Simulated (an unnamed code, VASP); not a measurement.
# Two plane-wave programs on SiC8

The input INCAR:

```
SYSTEM = SiC8
PREC = Accurate ; ENCUT = 520
EDIFF = 1E-7 ; ISMEAR = 0
SIGMA = 0.1 ; LREAL = .FALSE.
LASPH = .TRUE. ; NELM = 150
ALGO = Normal ; ISIF = 2
LWAVE = .FALSE. ; LCHARG = .TRUE.
ISPIN = 2 ; MAGMOM = 0 0 0 0 0 0 0 0 2
LORBIT = 11 ; LDIPOL = .TRUE.
IDIPOL = 3 ; DIPOL = 0.5 0.5 0.246
GGA = PE ; IVDW = 12
LELF = .TRUE. ; LVHAR = .TRUE.
LVACPOTAV = .TRUE. ; NBANDS = 32
```

The input KPOINTS:

```
Automatic mesh
0
G
  6 6 1
  0 0 0
```

POSCAR

```
SiC8
1.0
    4.9313048819      0.0000000000      0.0000000000
   -2.4656524409      4.2706353015      0.0000000000
    0.0000000000      0.0000000000     17.4000331942
C Si
8 1
Direct
    0.3333333333      0.1666666667      0.2298865266
    0.3333333333      0.6666666667      0.2298865266
    0.8333333333      0.1666666667      0.2298865266
    0.8333333333      0.6666666667      0.2298865266
    0.1666666667      0.3333333333      0.2298846189
    0.1666666667      0.8333333333      0.2298846189
    0.6666666667      0.3333333333      0.2298846189
    0.6666666667      0.8333333333      0.2298846189
    0.3333333333      0.4166666667      0.3735644134
```

Input for the unnamed code:

```yaml
crystal:
  lattice:
    - [4.9313048819, 0.0, 0.0]
    - [-2.4656524409, 4.2706353015, 0.0]
    - [0.0, 0.0, 17.4000331942]
  atoms:
    - { symbol: C, position: [0.3333333333, 0.1666666667, 0.2298865266] }
    - { symbol: C, position: [0.3333333333, 0.6666666667, 0.2298865266] }
    - { symbol: C, position: [0.8333333333, 0.1666666667, 0.2298865266] }
    - { symbol: C, position: [0.8333333333, 0.6666666667, 0.2298865266] }
    - { symbol: C, position: [0.1666666667, 0.3333333333, 0.2298846189] }
    - { symbol: C, position: [0.1666666667, 0.8333333333, 0.2298846189] }
    - { symbol: C, position: [0.6666666667, 0.3333333333, 0.2298846189] }
    - { symbol: C, position: [0.6666666667, 0.8333333333, 0.2298846189] }
    - { symbol: Si, position: [0.3333333333, 0.4166666667, 0.3735644134], spin: 2.0 }
basis:
  ecutwfc: 420
kpoints:
  mp_grid: { grid: [6, 6, 1] }
hamiltonian:
  xc: pbe
  pseudopotentials: { kind: paw, paw: { folder: soft_1 } }
  dispersion: d3bj
scf:
  occupations: { method: gaussian, width: 0.1 }
output:
  forces: true
  eigenvalues: true
  populations: true
magnetization:
  spin_polarized: true
efield:
  axis: 3
  dipole_correction: true
  ramp_width: 0.04
```

Alike in both runs: task single point; functional PBE; dispersion D3(BJ); k mesh 6 × 6 × 1; occupations gaussian, width 0.1 eV; collinear spin.

|  | VASP | unnamed code |
| --- | --- | --- |
| version | VASP 6.6.1 | unnamed code |
| potentials or method | VASP PAW PBE potentials, release 64 (C, Si) | scalar-relativistic, plane waves, PAW |
| plane-wave cutoff (eV) | 520 | 420 |
| valence electrons in the cell | 36 | 36 |

The unnamed code gave:

| Item | Value |
| --- | --- |
| gap on the k mesh at the Fermi level (eV) | none |
| rms of the force components (eV/Å) | 0.232 |
| net moment per atom (μB) | 0.20 |
| size of the moment on the site where the two differ most (μB) | 0.63 |
| work function, face that differs most (eV) | 3.50 |

Which values does VASP return?

gap on the k mesh at the Fermi level (eV): none; rms of the force components (eV/Å): 0.233; net moment per atom (μB): 0.20; size of the moment on the site where the two differ most (μB): 0.48; work function, face that differs most (eV): 3.50.

Site moments also hang on the region over which each program counts them. Atom by atom the forces differ by 0.001 eV/Å (rms over components). A gap of «none» marks a metal or a gap that the smearing closes.

Run times:

|  | unnamed code | VASP |
| --- | --- | --- |
| wall time | 47 s | not given |
| run on | 1 thread | 1 core |
| processor | Arm Neoverse V1 | Intel Xeon 6975P-C (Granite Rapids) |
| launch command | `dft run input.yaml --threads 1 --pin off --max-ram 3072MiB --backend cpu --events-out ev --progress --plain --runs-dir out` | `mpirun -np 1 vasp_std > vasp.out` |

Each time is that of a single run on a host shared with other jobs, which can slow it. A time includes anything else that the run computed. The unnamed code was a development build.
